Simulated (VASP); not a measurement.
# MgO in VASP: single point with PBE+D3(BJ)

Aim: the single point of MgO with PBE+D3(BJ).

All numbers are computed with VASP 6.6.1; they aren't measurements. Logs are shortened: lines on timing, memory, paths and dates and some standing lists are left out, and cuts for length are marked.

## (1) The cell of the first run

The cell holds a slab with vacuum, 8 atoms: a = 3.008 Å, b = 3.008 Å, c = 26.934 Å, α = 90.00°, β = 90.00°, γ = 90.00°.

## (2) Single point, PBE+D3(BJ)

INCAR reads:

```
SYSTEM = MgO
PREC = Accurate
ENCUT = 520
EDIFF = 1E-6
ISMEAR = 1
SIGMA = 0.1
LREAL = .FALSE.
LASPH = .TRUE.
NELM = 120
ALGO = Normal
ISIF = 2
LWAVE = .FALSE.
LCHARG = .FALSE.
LDIPOL = .TRUE.
IDIPOL = 3
DIPOL = 0.5 0.5 0.341
GGA = PE
IVDW = 12
NBANDS = 26
GGA_COMPAT = .FALSE.
NELMDL = -8
```

KPOINTS reads:

```
Automatic mesh
0
G
  12 12 1
  0 0 0
```

POSCAR reads:

```
MgO
1.0
    3.0083412158      0.0000000000      0.0000000000
    0.0000000000      3.0083412158      0.0000000000
    0.0000000000      0.0000000000     26.9335553638
Mg O
4 4
Direct
    0.0000000000      0.0000000000      0.2236253163
    0.5000000000      0.5000000000      0.3015393876
    1.0000000000      1.0000000000      0.3806997330
    0.5000000000      0.5000000000      0.4598749109
    0.5000000000      0.5000000000      0.2218002943
    0.0000000000      1.0000000000      0.3018417584
    0.5000000000      0.5000000000      0.3806778979
    0.0000000000      1.0000000000      0.4596567248
```

Potentials or basis: VASP PAW PBE potentials, release 64 (Mg, O).

Launch:

```bash
> cat potpaw_PBE.64/Mg/POTCAR potpaw_PBE.64/O/POTCAR > POTCAR
> mpirun -np 1 vasp_std > vasp.out
```

OUTCAR:

```text
SYSTEM = MgO
   PREC = Accurate
   ENCUT = 520
   EDIFF = 1E-6
   ISMEAR = 1
   LREAL = .FALSE.
   LASPH = .TRUE.
   NELM = 120
   ISIF = 2
   GGA = PE
   IVDW = 12
   NELMDL = -8
 IVDW          = 12

 ion  position               nearest neighbor table
   1  0.000  0.000  0.224-   6 2.11   5 2.13   5 2.13   5 2.13   5 2.13   2 2.99   2 2.99   2 2.99
                             2 2.99
   2  0.500  0.500  0.302-   6 2.13   6 2.13   6 2.13   6 2.13   7 2.13   5 2.15   1 2.99   1 2.99
                             1 2.99   1 2.99   3 3.01   3 3.01   3 3.01   3 3.01
   3  0.000  0.000  0.381-   6 2.12   8 2.13   7 2.13   7 2.13   7 2.13   7 2.13   2 3.01   2 3.01
                             2 3.01   2 3.01   4 3.01   4 3.01   4 3.01   4 3.01
   4  0.500  0.500  0.460-   8 2.13   8 2.13   8 2.13   8 2.13   7 2.13   3 3.01   3 3.01   3 3.01
                             3 3.01
   5  0.500  0.500  0.222-   1 2.13   1 2.13   1 2.13   1 2.13   2 2.15
   6  0.000  0.000  0.302-   1 2.11   3 2.12   2 2.13   2 2.13   2 2.13   2 2.13
   7  0.500  0.500  0.381-   3 2.13   3 2.13   3 2.13   3 2.13   2 2.13   4 2.13
   8  0.000  0.000  0.460-   3 2.13   4 2.13   4 2.13   4 2.13   4 2.13

  LATTYP: Found a simple tetragonal cell.
 ALAT       =     3.0083412158
 C/A-ratio  =     8.9529589338

  Lattice vectors:

 A1 = (   3.0083412158,   0.0000000000,   0.0000000000)
 A2 = (   0.0000000000,   3.0083412158,   0.0000000000)
 A3 = (   0.0000000000,   0.0000000000,  26.9335553638)

Analysis of symmetry for initial positions (statically):
=====================================================================
 Subroutine PRICEL returns:
 Original cell was already a primitive cell.

 Routine SETGRP: Setting up the symmetry group for a
 simple tetragonal supercell.

 Subroutine GETGRP returns: Found  8 space group operations
 (whereof  8 operations were pure point group operations)
 out of a pool of 16 trial point group operations.

The static configuration has the point symmetry C_4v.

Analysis of symmetry for dynamics (positions and initial velocities):
=====================================================================
 Subroutine PRICEL returns:
 Original cell was already a primitive cell.

 Routine SETGRP: Setting up the symmetry group for a
 simple tetragonal supercell.

 Subroutine GETGRP returns: Found  8 space group operations
 (whereof  8 operations were pure point group operations)
 out of a pool of 16 trial point group operations.

The dynamic configuration has the point symmetry C_4v.

 Subroutine INISYM returns: Found  8 space group operations
 (whereof  8 operations are pure point group operations),
 and found     1 'primitive' translations

----------------------------------------------------------------------------------------

                                     Primitive cell

  volume of cell :     243.7518

  direct lattice vectors                    reciprocal lattice vectors
     3.008341216  0.000000000  0.000000000     0.332409101  0.000000000  0.000000000
     0.000000000  3.008341216  0.000000000     0.000000000  0.332409101  0.000000000
     0.000000000  0.000000000 26.933555364     0.000000000  0.000000000  0.037128407

  length of vectors
     3.008341216  3.008341216 26.933555364     0.332409101  0.332409101  0.037128407

  position of ions in fractional coordinates (direct lattice)
     0.000000000  0.000000000  0.223625316
     0.500000000  0.500000000  0.301539388
     0.000000000  0.000000000  0.380699733
     0.500000000  0.500000000  0.459874911
     0.500000000  0.500000000  0.221800294
     0.000000000  0.000000000  0.301841758
     0.500000000  0.500000000  0.380677898
     0.000000000  0.000000000  0.459656725

  ion indices of the primitive-cell ions
   primitive index   ion index
                 1           1
                 2           2
                 3           3
                 4           4
                 5           5
                 6           6
                 7           7
                 8           8

----------------------------------------------------------------------------------------

 KPOINTS: Automatic mesh

Automatic generation of k-mesh.
 Grid dimensions read from file:
 generate k-points for:   12   12    1

 Generating k-lattice:

  Cartesian coordinates                     Fractional coordinates (reciprocal lattice)
     0.027700758  0.000000000  0.000000000     0.083333333  0.000000000  0.000000000
     0.000000000  0.027700758  0.000000000     0.000000000  0.083333333  0.000000000
     0.000000000  0.000000000  0.037128407     0.000000000  0.000000000  1.000000000

  Length of vectors
     0.027700758  0.027700758  0.037128407

  Shift w.r.t. Gamma in fractional coordinates (k-lattice)
     0.000000000  0.000000000  0.000000000

 Subroutine IBZKPT returns following result:
 ===========================================

 Found     28 irreducible k-points:

 Following reciprocal coordinates:
            Coordinates               Weight
  0.000000  0.000000  0.000000      1.000000
  0.083333  0.000000  0.000000      4.000000
  0.166667  0.000000  0.000000      4.000000
  0.250000  0.000000  0.000000      4.000000
  0.333333  0.000000  0.000000      4.000000
  0.416667  0.000000  0.000000      4.000000
[... 16 lines left out ...]
  0.333333  0.333333  0.000000      4.000000
  0.416667  0.333333  0.000000      8.000000
 [... further k-points ...]
   k-points           NKPTS =     28   k-points in BZ     NKDIM =     28   number of bands    NBANDS=     26
   number of dos      NEDOS =    301   number of ions     NIONS =      8
   total plane-waves  NPLWV = 115200
   dimension x,y,z NGX =    24 NGY =   24 NGZ =  200
   dimension x,y,z NGXF=    48 NGYF=   48 NGZF=  400
   ions per type =               4   4
   NGX,Y,Z   is equivalent  to a cutoff of  13.26, 13.26, 12.34 a.u.
   NGXF,Y,Z  is equivalent  to a cutoff of  26.53, 26.53, 24.69 a.u.
 SYSTEM =  MgO
   PREC   = accura    normal or accurate (medium, high low for compatibility)
   ISTART =      0    job   : 0-new  1-cont  2-samecut
   ICHARG =      2    charge: 1-file 2-atom 10-const
   ISPIN  =      1    spin polarized calculation?
   LNONCOLLINEAR =      F non collinear calculations
   LSORBIT =      F    spin-orbit coupling
   LASPH  =      T    aspherical Exc in radial PAW
   ENCUT  =  520.0 eV  38.22 Ry    6.18 a.u.   5.59  5.59 50.08*2*pi/ulx,y,z
   NELM   =    120;   NELMIN=  2; NELMDL= -8     # of ELM steps
   EDIFF  = 0.1E-05   stopping-criterion for ELM
   LREAL  =      F    real-space projection
   EDIFFG = 0.1E-04   stopping-criterion for IOM
   NSW    =      0    number of steps for IOM
   IBRION =     -1    ionic relax: 0-MD 1-quasi-New 2-CG
   NFREE  =      0    steps in history (QN), initial steepest desc. (CG)
   ISIF   =      2    stress and relaxation
   ISYM   =      2    0-nonsym 1-usesym 2-fastsym
   POTIM  = 0.5000    time-step for ionic-motion
   TEBEG  =    0.0;   TEEND  =   0.0 temperature during run
   PSTRESS=    0.0 pullay stress
   NELECT =      32.0000    total number of electrons
   NUPDOWN=      -1.0000    fix difference up-down
   EMIN   =  10.00;   EMAX   =-10.00  energy-range for DOS
   EFERMI =   0.00;   METHOD = LEGACY
   ISMEAR =     1;   SIGMA  =   0.10  broadening in eV -4-tet -1-fermi 0-gaus
   EFERMI_NEDOS =   21; number of points for ismear=-14 and -15
   IALGO  =     38    algorithm
   IMIX   =      4    mixing-type and parameters
     AMIX     =   0.40;   BMIX     =  1.00
     AMIX_MAG =   1.60;   BMIX_MAG =  1.00
  volume/ion in A,a.u.               =      30.47       205.61
  Fermi-wavevector in a.u.,A,eV,Ry     =   0.832036  1.572320  9.419098  0.692284
  Thomas-Fermi vector in A             =   1.945024
   LORBIT       =      0    0 simple, 1 ext, 2 COOP (PROOUT), +10 PAW based schemes
   GGA     = PE    functional components
   LHFCALC =     F    Hartree Fock is set to
   AEXX    =    0.0000 exact exchange contribution
   IVDW    =    12    specifies the selected vdW correction
   LEPSILON=     F    determine dielectric tensor
   LRPA    =     F    only Hartree local field effects (RPA)
 non-spin polarized calculation
 Methfessel and Paxton  Order N= 1 SIGMA  =   0.10
  energy-cutoff  :      520.00
  volume of cell :      243.75
 maximum number of plane-waves:      6605
 NGX is ok and might be reduce to    24
   NGX = 11   NGY = 11   NGZ =101

 number of electron      31.9999999 magnetization

 dipolmoment           0.000000      0.000000     -0.024578 electrons x Angstroem

 Free energy of the ion-electron system (eV)
  ---------------------------------------------------
  ext. energy  EPLUGINS =         0.00000000
  ---------------------------------------------------
  free energy    TOTEN  =       -46.60951007 eV

  energy without entropy =      -46.61103846  energy(sigma->0) =      -46.61001953

 E-fermi :  -2.4353     XC(G=0):  -4.0371

 val. band max:       -2.4817908515   @ k =   0.0000   0.0000   0.0000
 cond. band min:       0.7470911592   @ k =   0.0000   0.0000   0.0000
 fundamental gap:      3.2288820107
 Fermi energy:        -2.4352961381

 k-point     1 :       0.0000    0.0000    0.0000
  band No.  band energies     occupation
      1     -19.3646      2.00000
      2     -18.8682      2.00000
      3     -18.3269      2.00000
      4     -18.0801      2.00000
      5      -6.0446      2.00000
      6      -5.0957      2.00000
[... 18 lines left out ...]
     25       5.5673      0.00000
     26       6.6848      0.00000

 k-point     2 :       0.0833    0.0000    0.0000
  band No.  band energies     occupation
      1     -19.3207      2.00000
      2     -18.8331      2.00000
      3     -18.3036      2.00000
      4     -18.0659      2.00000
      5      -6.0056      2.00000
      6      -5.1298      2.00000
[... 18 lines left out ...]
     25       5.6672      0.00000
     26       6.7944      0.00000

 k-point     3 :       0.1667    0.0000    0.0000
  band No.  band energies     occupation
      1     -19.1948      2.00000
      2     -18.7344      2.00000
      3     -18.2415      2.00000
      4     -18.0290      2.00000
      5      -5.9213      2.00000
      6      -5.3003      2.00000
[... 18 lines left out ...]
     25       5.9021      0.00000
     26       7.0105      0.00000

 k-point     4 :       0.2500    0.0000    0.0000
  band No.  band energies     occupation
      1     -19.0043      2.00000
      2     -18.5929      2.00000
      3     -18.1646      2.00000
      4     -17.9818      2.00000
      5      -5.9419      2.00000
      6      -5.6780      2.00000
[... 18 lines left out ...]
     25       6.2068      0.00000
     26       7.3546      0.00000
[... 496 lines left out ...]
      1     -18.2743      2.00000
      2     -18.2095      2.00000
      3     -17.9718      2.00000
      4     -17.7338      2.00000
      5      -6.1474      2.00000
      6      -6.1191      2.00000
[... 18 lines left out ...]
     25       7.8168      0.00000
     26       7.8738      0.00000

 k-point    23 :       0.3333    0.3333    0.0000
  band No.  band energies     occupation
      1     -18.3904      2.00000
      2     -18.1824      2.00000
      3     -17.9434      2.00000
      4     -17.7294      2.00000
      5      -5.7787      2.00000
      6      -5.6610      2.00000
[... 18 lines left out ...]
     25       7.8092      0.00000
     26       7.8632      0.00000

 k-point    24 :       0.4167    0.3333    0.0000
  band No.  band energies     occupation
      1     -18.2620      2.00000
      2     -18.1339      2.00000
      3     -17.9078      2.00000
      4     -17.6765      2.00000
      5      -5.9586      2.00000
      6      -5.9209      2.00000
[... 18 lines left out ...]
     25       7.7922      0.00000
     26       7.9334      0.00000

 [... further k-points ...]

------------------------ aborting loop because EDIFF is reached ----------------------------------------

 vacuum level on the upper side and lower side of the slab       (xc-potential included)        -0.444         0.036

 Edisp (eV)   -1.70834

 E8    (eV) :    -0.6926

  FORCE on cell =-STRESS in cart. coord.  units (eV):
  Direction    XX          YY          ZZ          XY          YZ          ZX
  --------------------------------------------------------------------------------------
  -------------------------------------------------------------------------------------
  Total      -5.91009    -5.91009    -1.48007     0.00000     0.00000     0.00000
  in kB     -38.84696   -38.84696    -9.72846     0.00000     0.00000     0.00000
  external pressure =      -29.14 kB  Pullay stress =        0.00 kB

 VOLUME and BASIS-vectors are now :
 -----------------------------------------------------------------------------
  energy-cutoff  :      520.00
  volume of cell :      243.75
      direct lattice vectors                 reciprocal lattice vectors
     3.008341216  0.000000000  0.000000000     0.332409101  0.000000000  0.000000000
     0.000000000  3.008341216  0.000000000     0.000000000  0.332409101  0.000000000
     0.000000000  0.000000000 26.933555364     0.000000000  0.000000000  0.037128407

 POSITION                                       TOTAL-FORCE (eV/Angst)
 -----------------------------------------------------------------------------------
      0.00000      0.00000      6.02302        -0.000000     -0.000000      0.142475
      1.50417      1.50417      8.12153        -0.000000      0.000000      0.058693
      0.00000      0.00000     10.25360        -0.000000     -0.000000     -0.052130
      1.50417      1.50417     12.38607        -0.000000     -0.000000     -0.649526
      1.50417      1.50417      5.97387        -0.000000      0.000000      0.044115
      0.00000      0.00000      8.12967        -0.000000     -0.000000      0.014550
      1.50417      1.50417     10.25301         0.000000     -0.000000     -0.005781
      0.00000      0.00000     12.38019        -0.000000     -0.000000      0.447603
 -----------------------------------------------------------------------------------
    total drift:                                0.000000     -0.000000     -0.001301

  FREE ENERGIE OF THE ION-ELECTRON SYSTEM (eV)
  ---------------------------------------------------
  free  energy   TOTEN  =       -48.3178481754 eV

  energy  without entropy=      -48.3193765723  energy(sigma->0) =      -48.31835764

 vacuum level on the upper side and lower side of the slab         2.142         2.631
```

It took 5.2 min on 1 thread of Intel Xeon (Emerald Rapids), shared host; peak memory 0.41 GiB.

Results:

```yaml
Free_energy: -48.3178 eV
Largest_force: 0.650 eV/Å
Band_gap_on_the_k_mesh: 3.23 eV
Dispersion_energy_per_atom: -0.214 eV
```

Forces on the atoms (eV/Å):
```
Mg   0.000  0.000  0.142
Mg   0.000  0.000  0.059
Mg   0.000  0.000 -0.052
Mg   0.000  0.000 -0.650
O    0.000  0.000  0.044
O    0.000  0.000  0.015
O    0.000  0.000 -0.006
O    0.000  0.000  0.448
```
